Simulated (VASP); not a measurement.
Here is a VASP 6.6.1 calculation.

File INCAR:

```
SYSTEM = NbAl2F3
PREC = Accurate
ENCUT = 520
EDIFF = 1E-6
ISMEAR = 0
SIGMA = 0.1
LREAL = .FALSE.
LASPH = .TRUE.
NELM = 100
ALGO = Fast
ISIF = 2
LWAVE = .FALSE.
LCHARG = .FALSE.
GGA = PE
NBANDS = 29
```

KPOINTS

```
Automatic mesh
0
G
  12 12 12
  0 0 0
```

Contents of POSCAR:

```
NbAl2F3
1.0
   -2.1882927026      2.1882927026      4.6425648707
    2.1882927026     -2.1882927026      4.6425648707
    2.1882927026      2.1882927026     -4.6425648707
Al Nb F
2 1 3
Direct
    0.7500000000      0.2500000000      0.5000000000
    0.2500000000      0.7500000000      0.5000000000
    0.0000000000      0.0000000000      0.0000000000
    0.2469099188      0.2469099188      0.0000000000
    0.7530900812      0.7530900812      0.0000000000
    0.5000000000      0.5000000000      0.0000000000
```

Potentials or basis: VASP PAW PBE potentials, release 64 (Al, Nb_sv, F).

The run is started by

```sh
$ cat potpaw_PBE.64/Al/POTCAR potpaw_PBE.64/Nb_sv/POTCAR potpaw_PBE.64/F/POTCAR > POTCAR
$ mpirun -np 1 vasp_std > vasp.out
```

Problem. What does it give for the pressure?

Solution. -0.2 GPa.

Problem. What does it give for the band gap on the k mesh?

Solution. Zero (bands 20 and 21 overlap by 0.53 eV).

Stress tensor (GPa, compression positive):
```
-0.30  0.00  0.00
 0.00 -0.30  0.00
 0.00  0.00 -0.09
```

Time and hardware: the PBE single point behind this (6 atoms in its input) took 35 min of wall time on one MPI rank of virtual AMD Turin. The host was shared with other jobs.
